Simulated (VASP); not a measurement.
Write the native input for VASP 6.6.1 that does the following.

- Task: single point
- Functional: PBE
- Potentials or basis: VASP PAW PBE potentials, release 64 (Cr_pv)
- Cutoff: 500 eV
- k mesh: 4 × 8 × 8
- Occupations: fermi-dirac, width 0.1 eV
- Spin: no spin polarisation
- Dipole correction: no
- Further INCAR settings: ALGO = Normal; EDIFF = 1e-06; NBANDS = 19

The structure of Cr lies in POSCAR:

```
Cr
1.0
   -2.8500000000      2.8500000000      2.8500000000
    0.0000000000      0.0000000000      2.8500000000
    0.0000000000      2.8500000000      0.0000000000
Cr
2
Direct
    0.0122807018     -0.0122807018     -0.0122807018
    0.4877192982      0.0122807018      0.0122807018
```

The input as run:

INCAR

```
SYSTEM = Cr
PREC     = Accurate       ! precision mode
ENCUT    = 500            ! plane-wave cutoff, eV
EDIFF    = 1E-6           ! SCF threshold, eV
ISMEAR   = -1             ! smearing method
SIGMA    = 0.1            ! smearing width, eV
LREAL    = .FALSE.        ! projectors in reciprocal space
LASPH    = .TRUE.         ! aspherical terms in the spheres
NELM     = 120            ! most SCF steps
ALGO     = Normal         ! electronic algorithm
ISIF     = 2              ! what is computed and relaxed
LWAVE    = .FALSE.        ! write WAVECAR
LCHARG   = .FALSE.        ! write CHGCAR
GGA      = PE             ! functional
NBANDS   = 19             ! bands
GGA_COMPAT= .FALSE.
```

KPOINTS

```
regular mesh
0
G
  4 8 8
  0 0 0
```

Potentials or basis: VASP PAW PBE potentials, release 64 (Cr_pv).

Command:

```sh
$ cat potpaw_PBE.64/Cr_pv/POTCAR > POTCAR
$ mpirun -np 1 vasp_std > vasp.out
```

It gave:

```yaml
Pressure: -0.1 GPa
Largest_force: 0.408 eV/Å
Band_gap_on_the_k_mesh: zero (band 12 reaches 12.05 eV, above the bottom of band 13 at 10.53 eV)
```

Caveat: the k points lie up to 0.55 Å⁻¹ apart; the run has no spin polarisation.

It took 9.7 s on 1 thread of Intel(R) Xeon(R) Platinum 8559C (Emerald Rapids) (shared host), peak memory 0.15 GiB.
